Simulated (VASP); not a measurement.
# SnTe (Fm-3m) in VASP: notebook

Runs on SnTe. Level: PBEsol. Tasks: single point.

Program: VASP 6.6.1. These are calculated values, not measurements. Logs are shortened: lines on timing, memory, paths and dates and some standing lists are left out, and cuts for length are marked.

## Step 1: The cell of the first run

Symmetry: Fm-3m, No. 225, cubic system. The conventional cell has a = 6.289 Å, b = 6.289 Å, c = 6.289 Å, α = 90.00°, β = 90.00°, γ = 90.00°. Sn (site symmetry m-3m) has 6 Te at 3.14 Å within 4.1 Å. Te (site symmetry m-3m) has 6 Sn at 3.14 Å within 4.1 Å.

## Step 2: Single point, PBEsol

Contents of INCAR:

```
PREC = Accurate ; ENCUT = 500
EDIFF = 1E-6 ; ISMEAR = 0
SIGMA = 0.01 ; LREAL = F
LASPH = T ; NELM = 120
ALGO = Normal ; ISIF = 2
LWAVE = F ; LCHARG = F
GGA = PS ; NBANDS = 17
GGA_COMPAT = F
```

Contents of KPOINTS:

```
regular mesh
0
Gamma
  8 8 8
```

Contents of POSCAR:

```
SnTe
1.0
    0.0000000000      3.1443227307      3.1443227307
    3.1443227307      0.0000000000      3.1443227307
    3.1443227307      3.1443227307      0.0000000000
Sn Te
1 1
Direct
    0.0000000000      0.0000000000      0.0000000000
    0.5000000000      0.5000000000      0.5000000000
```

Potentials or basis: VASP PAW PBE potentials, release 64 (Sn_d, Te).

On the command line:

```
cat potpaw_PBE.64/Sn_d/POTCAR potpaw_PBE.64/Te/POTCAR > POTCAR
mpirun -np 1 vasp_std > vasp.out
```

OUTCAR:

```text
PREC = Accurate
   ENCUT = 500
   EDIFF = 1E-6
   ISMEAR = 0
   LREAL = F
   LASPH = T
   NELM = 120
   ISIF = 2
   GGA = PS

 ion  position               nearest neighbor table
   1  0.000  0.000  0.000-   2 3.14   2 3.14   2 3.14   2 3.14   2 3.14   2 3.14
   2  0.500  0.500  0.500-   1 3.14   1 3.14   1 3.14   1 3.14   1 3.14   1 3.14

  LATTYP: Found a face centered cubic cell.
 ALAT       =     6.2886454614

  Lattice vectors:

 A1 = (   0.0000000000,   3.1443227307,   3.1443227307)
 A2 = (   3.1443227307,   0.0000000000,   3.1443227307)
 A3 = (   3.1443227307,   3.1443227307,   0.0000000000)

Analysis of symmetry for initial positions (statically):
=====================================================================
 Subroutine PRICEL returns:
 Original cell was already a primitive cell.

 Routine SETGRP: Setting up the symmetry group for a
 face centered cubic supercell.

 Subroutine GETGRP returns: Found 48 space group operations
 (whereof 48 operations were pure point group operations)
 out of a pool of 48 trial point group operations.

The static configuration has the point symmetry O_h .

Analysis of symmetry for dynamics (positions and initial velocities):
=====================================================================
 Subroutine PRICEL returns:
 Original cell was already a primitive cell.

 Routine SETGRP: Setting up the symmetry group for a
 face centered cubic supercell.

 Subroutine GETGRP returns: Found 48 space group operations
 (whereof 48 operations were pure point group operations)
 out of a pool of 48 trial point group operations.

The dynamic configuration has the point symmetry O_h .

 Subroutine INISYM returns: Found 48 space group operations
 (whereof 48 operations are pure point group operations),
 and found     1 'primitive' translations

----------------------------------------------------------------------------------------

                                     Primitive cell

  volume of cell :      62.1744

  direct lattice vectors                    reciprocal lattice vectors
     0.000000000  3.144322731  3.144322731    -0.159016756  0.159016756  0.159016756
     3.144322731  0.000000000  3.144322731     0.159016756 -0.159016756  0.159016756
     3.144322731  3.144322731  0.000000000     0.159016756  0.159016756 -0.159016756

  length of vectors
     4.446743850  4.446743850  4.446743850     0.275425100  0.275425100  0.275425100

[... 79 lines left out ...]
   NELM   =    120;   NELMIN=  2; NELMDL= -5     # of ELM steps
   EDIFF  = 0.1E-05   stopping-criterion for ELM
   LREAL  =      F    real-space projection
   EDIFFG = 0.1E-04   stopping-criterion for IOM
   NSW    =      0    number of steps for IOM
   IBRION =     -1    ionic relax: 0-MD 1-quasi-New 2-CG
   NFREE  =      0    steps in history (QN), initial steepest desc. (CG)
   ISIF   =      2    stress and relaxation
   ISYM   =      2    0-nonsym 1-usesym 2-fastsym
   POTIM  = 0.5000    time-step for ionic-motion
   TEBEG  =    0.0;   TEEND  =   0.0 temperature during run
   PSTRESS=    0.0 pullay stress
   NELECT =      20.0000    total number of electrons
   NUPDOWN=      -1.0000    fix difference up-down
   EMIN   =  10.00;   EMAX   =-10.00  energy-range for DOS
   EFERMI =   0.00;   METHOD = LEGACY
   ISMEAR =     0;   SIGMA  =   0.01  broadening in eV -4-tet -1-fermi 0-gaus
   EFERMI_NEDOS =   21; number of points for ismear=-14 and -15
   IALGO  =     38    algorithm
   IMIX   =      4    mixing-type and parameters
     AMIX     =   0.40;   BMIX     =  1.00
     AMIX_MAG =   1.60;   BMIX_MAG =  1.00
  volume/ion in A,a.u.               =      31.09       209.79
  Fermi-wavevector in a.u.,A,eV,Ry     =   1.121711  2.119727 17.119340  1.258236
  Thomas-Fermi vector in A             =   2.258366
   LORBIT       =      0    0 simple, 1 ext, 2 COOP (PROOUT), +10 PAW based schemes
   GGA     = PS    functional components
   LHFCALC =     F    Hartree Fock is set to
   AEXX    =    0.0000 exact exchange contribution
   IVDW    =     0    specifies the selected vdW correction
   LEPSILON=     F    determine dielectric tensor
   LRPA    =     F    only Hartree local field effects (RPA)
 non-spin polarized calculation
 Gauss-broadening in eV      SIGMA  =   0.01
  energy-cutoff  :      500.00
  volume of cell :       62.17
 maximum number of plane-waves:      1604
   NGX = 17   NGY = 17   NGZ = 17

 number of electron      20.0000012 magnetization

 Free energy of the ion-electron system (eV)
  ---------------------------------------------------
  ext. energy  EPLUGINS =         0.00000000
  ---------------------------------------------------
  free energy    TOTEN  =        -8.33785448 eV

  energy without entropy =       -8.33785448  energy(sigma->0) =       -8.33785448

 E-fermi :   6.8878     XC(G=0):  -9.6816

 val. band max:        6.8262428034   @ k =   0.5000   0.0000   0.0000
 cond. band min:       6.9869438760   @ k =   0.5000   0.0000   0.0000
 fundamental gap:      0.1607010726
 Fermi energy:         6.8877738663

 k-point     1 :       0.0000    0.0000    0.0000
  band No.  band energies     occupation
      1     -14.9078      2.00000
      2     -14.9078      2.00000
      3     -14.9004      2.00000
      4     -14.9004      2.00000
      5     -14.9004      2.00000
      6      -5.9845      2.00000
[... 457 lines left out ...]
      4     -14.8951      2.00000
      5     -14.8918      2.00000
      6      -4.4939      2.00000
[... 9 lines left out ...]
     16      16.2677      0.00000
     17      16.3320      0.00000

 [... further k-points ...]

------------------------ aborting loop because EDIFF is reached ----------------------------------------

  FORCE on cell =-STRESS in cart. coord.  units (eV):
  Direction    XX          YY          ZZ          XY          YZ          ZX
  --------------------------------------------------------------------------------------
  -------------------------------------------------------------------------------------
  Total       -0.0082482     -0.0082482     -0.0082482      0.0000000      0.0000000      0.0000000
  in kB       -0.2125480     -0.2125480     -0.2125480      0.0000000      0.0000000      0.0000000
  external PRESSURE =      -0.2125480 kB  Pullay stress =       0.0000000 kB

 VOLUME and BASIS-vectors are now :
 -----------------------------------------------------------------------------
  energy-cutoff  :      500.00
  volume of cell :       62.17
      direct lattice vectors                 reciprocal lattice vectors
     0.000000000  3.144322731  3.144322731    -0.159016756  0.159016756  0.159016756
     3.144322731  0.000000000  3.144322731     0.159016756 -0.159016756  0.159016756
     3.144322731  3.144322731  0.000000000     0.159016756  0.159016756 -0.159016756

 POSITION                                       TOTAL-FORCE (eV/Angst)
 -----------------------------------------------------------------------------------
      0.00000      0.00000      0.00000         0.000000     -0.000000      0.000000
      3.14432      3.14432      3.14432        -0.000000      0.000000     -0.000000
 -----------------------------------------------------------------------------------
    total drift:                                0.000000     -0.000000     -0.000000

  FREE ENERGIE OF THE ION-ELECTRON SYSTEM (eV)
  ---------------------------------------------------
  free  energy   TOTEN  =        -8.3378544823 eV

  energy  without entropy=       -8.3378544823  energy(sigma->0) =       -8.33785448
```

OSZICAR:

```text
N       E                     dE             d eps       ncg     rms          rms(c)
DAV:   1     0.124714259344E+03    0.12471E+03   -0.94022E+03   995   0.132E+03
DAV:   2     0.276071769141E+01   -0.12195E+03   -0.11904E+03  1058   0.327E+02
DAV:   3    -0.807830964329E+01   -0.10839E+02   -0.10709E+02  1217   0.878E+01
DAV:   4    -0.838210966062E+01   -0.30380E+00   -0.30362E+00  1233   0.153E+01
DAV:   5    -0.839358100530E+01   -0.11471E-01   -0.11471E-01  1416   0.280E+00    0.494E+00
DAV:   6    -0.834059887349E+01    0.52982E-01   -0.11170E-01  1359   0.266E+00    0.310E+00
DAV:   7    -0.833850331808E+01    0.20956E-02   -0.46113E-02  1252   0.128E+00    0.688E-01
DAV:   8    -0.833780559578E+01    0.69772E-03   -0.71657E-03  1281   0.719E-01    0.164E-01
DAV:   9    -0.833787604662E+01   -0.70451E-04   -0.57441E-04  1323   0.214E-01    0.384E-02
DAV:  10    -0.833785522816E+01    0.20818E-04   -0.73059E-05  1312   0.777E-02    0.210E-02
DAV:  11    -0.833785470908E+01    0.51908E-06   -0.31090E-05  1329   0.471E-02    0.257E-02
DAV:  12    -0.833785448232E+01    0.22676E-06   -0.28414E-06  1077   0.146E-02
   1 F= -.83378545E+01 E0= -.83378545E+01  d E =-.159043E-20
```

stdout:

```text
POSCAR found type information on POSCAR SnTe
 POSCAR found :  2 types and       2 ions
 scaLAPACK will be used
 -----------------------------------------------------------------------------
|                                                                             |
|                                                                             |
|     You enforced a specific xc type in the INCAR file but a different       |
|     I HOPE YOU KNOW WHAT YOU ARE DOING!                                     |
|                                                                             |
 -----------------------------------------------------------------------------

 LDA part: xc-table for (Slater+PW92), standard interpolation
 POSCAR, INCAR and KPOINTS ok, starting setup
 FFT: planning ... GRIDC
 FFT: planning ... GRID_SOFT
 FFT: planning ... GRID
 WAVECAR not read
 entering main loop
```

Wall time 35 s (1 thread of Intel Xeon 8481C, shared host); peak memory 0.18 GiB.

What came out:

```yaml
Free_energy: -8.3379 eV
Pressure: 0.0 GPa
Band_gap_on_the_k_mesh: 0.16 eV
```

Levels at points of the mesh, in eV from the valence-band top:
```
           k point  band 7  band 8  band 9  band 10  band 11  band 12  band 13  band 14
(0.00, 0.00, 0.00)   -4.63   -2.09   -2.09    -2.09     3.40     3.40     3.40     4.76
(0.50, 0.00, 0.00)   -8.34   -1.75   -1.75     0.00     0.16     0.39     0.39     7.76
(0.50, 0.50, 0.00)   -6.44   -5.59   -3.72    -3.72     2.13     5.00     5.00     6.47
```

Caveat: semilocal functionals underestimate gaps, and a narrow one can read as zero; the PAW data sets were made with another functional, which shifts forces and pressure a little; spin-orbit coupling is left out, which moves the levels of the heavy elements. A k mesh can miss the band edges.

## Step 3: Single point, PBEsol

This run uses another cell than the first one, of 31.55 Å³/atom.

Contents of INCAR:

```
SYSTEM = SnTe
PREC = Accurate
ENCUT = 500
EDIFF = 1E-6
ISMEAR = 0
SIGMA = 0.1
LREAL = .FALSE.
LASPH = .TRUE.
NELM = 120
ALGO = Normal
ISIF = 2
LWAVE = .FALSE.
LCHARG = .FALSE.
GGA = PS
NBANDS = 17
GGA_COMPAT = .FALSE.
```

Contents of KPOINTS:

```
Automatic mesh
0
G
  6 6 6
  0 0 0
```

Contents of POSCAR:

```
SnTe
1.0
    0.0000000000      3.1600000000      3.1600000000
    3.1600000000      0.0000000000      3.1600000000
    3.1600000000      3.1600000000      0.0000000000
Sn Te
1 1
Direct
    0.0000000000      0.0000000000      0.0000000000
    0.5000000000      0.5000000000      0.5000000000
```

Potentials or basis: VASP PAW PBE potentials, release 64 (Sn_d, Te).

On the command line:

```
cat potpaw_PBE.64/Sn_d/POTCAR potpaw_PBE.64/Te/POTCAR > POTCAR
mpirun -np 1 vasp_std > vasp.out
```

Run time: 18 s. Hardware: 1 thread of Intel Xeon 8481C, shared host; peak memory 0.2 GiB.

The run converged. Its results:

* Free energy: -8.3392 eV
* Pressure: -0.7 GPa
* Band gap on the k mesh: 0.12 eV

Levels at points of the mesh, in eV from the valence-band top:
```
           k point  band 7  band 8  band 9  band 10  band 11  band 12  band 13  band 14
(0.00, 0.00, 0.00)   -4.70   -2.06   -2.06    -2.06     3.36     3.36     3.36     4.78
(0.50, 0.00, 0.00)   -8.27   -1.73   -1.73     0.00     0.12     0.41     0.41     7.71
(0.50, 0.50, 0.00)   -6.44   -5.49   -3.66    -3.66     2.18     4.92     4.92     6.35
```

Caveat: semilocal functionals underestimate gaps, and a narrow one can read as zero; the PAW data sets were made with another functional, which shifts forces and pressure a little; spin-orbit coupling is left out, which moves the levels of the heavy elements.
